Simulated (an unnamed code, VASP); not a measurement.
Two plane-wave programs on BaF2

```
Ba F
1.0
     0.00000    3.09744   -3.09744
     6.19488    0.00000    0.00000
    -3.09744   -6.19488   -3.09744
Ba F
3 6
Direct
  0.66667 0.66667 0.33333
  0.00000 0.00000 0.00000
  0.33333 0.33333 0.66667
  0.83333 0.58333 0.66667
  0.16667 0.91667 0.33333
  0.50000 0.25000 0.00000
  0.16667 0.41667 0.33333
  0.50000 0.75000 0.00000
  0.83333 0.08333 0.66667
```

Alike in both runs: task relaxation of cell and atoms; functional r2SCAN; k mesh 6 × 6 × 6; occupations gaussian, width 0.02 eV; no spin polarisation.

|  | VASP | unnamed code |
| --- | --- | --- |
| version | VASP 6.6.1 | unnamed code |
| potentials or method | VASP PAW PBE potentials, release 64 (Ba_sv, F) | scalar-relativistic, plane waves, PAW |
| plane-wave cutoff (eV) | 660 | 500 |
| valence electrons in the cell | 72 | 72 |

The unnamed code gave:

| Item | Value |
| --- | --- |
| gap on the k mesh at the Fermi level, each at its own relaxed structure (eV) | 7.41 |
| relaxed volume (Å³/atom) | 19.81 |
| relaxed length of the cell vector where the two differ most in proportion (Å) | 7.587 |

**Question.** What did VASP give for the same quantities?

**Answer.** gap on the k mesh at the Fermi level, each at its own relaxed structure (eV): 7.27; relaxed volume (Å³/atom): 20.13; relaxed length of the cell vector where the two differ most in proportion (Å): 7.627.

VASP's potentials were made for PBE, not for r2SCAN.

Spin-orbit coupling is off throughout.

Cost of the runs:

- unnamed code: 42 s of wall time on 2 threads of an Arm Neoverse V2, started by `dft run input.yaml --threads 2 --pin off --max-ram 5120MiB --backend cpu --events-out ev --progress --plain --runs-dir out`.

Each run was timed once on a shared host, so it is rough. The unnamed code's time covers its whole relaxation, of 2 steps. The unnamed code was a development build.
